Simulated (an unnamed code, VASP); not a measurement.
## Two plane-wave programs on YNbN3

```xyz
10
Lattice="5.4470 0.0000 0.0000 0.0000 5.4470 0.0000 0.0000 0.0000 4.2192" Properties=species:S:1:pos:R:3 pbc="T T T"
Y     0.0000    2.7235    2.1096
Y     2.7235    0.0000    2.1096
Nb    2.7235    2.7235    0.0000
Nb    0.0000    0.0000    0.0000
N     4.6158    1.8923    0.0000
N     3.5547    4.6158    0.0000
N     2.7235    2.7235    2.1096
N     0.8312    3.5547    0.0000
N     1.8923    0.8312    0.0000
N     0.0000    0.0000    2.1096
```

Alike in both runs: functional PBE; k mesh 8 × 8 × 10; occupations gaussian, width 0.1 eV; no spin polarisation.

The unnamed code relaxed the structure, and its values are those at the end. VASP's run is a single point on that final structure, the one shown.

|  | VASP | unnamed code |
| --- | --- | --- |
| version | VASP 6.6.1 | unnamed code |
| potentials or method | VASP PAW PBE potentials, release 64 (Y_sv, Nb_sv, N) | scalar-relativistic, plane waves, PAW |
| plane-wave cutoff (eV) | 520 | 420 |
| valence electrons in the cell | 78 | 78 |

```tsv
	VASP	unnamed code	unnamed code less VASP
gap on the k mesh at the Fermi level (eV)	none	none	-
pressure (GPa)	-0.3	0.0	+0.30
rms of the force components (eV/Å)	0.006	0.000	-0.0054
```

A gap of «none» marks a metal or a gap that the smearing closes.

Time and hardware:

- unnamed code: 7.0 min of wall time on 1 thread of an Arm Neoverse N1, started by `dft run input.yaml --threads 1 --pin off --max-ram 2560MiB --backend cpu --events-out ev --progress --plain --runs-dir out`.

Each run was timed once on a host shared with other jobs, which can slow it. The unnamed code's time covers its whole relaxation, of 6 steps. The unnamed code was a development build.
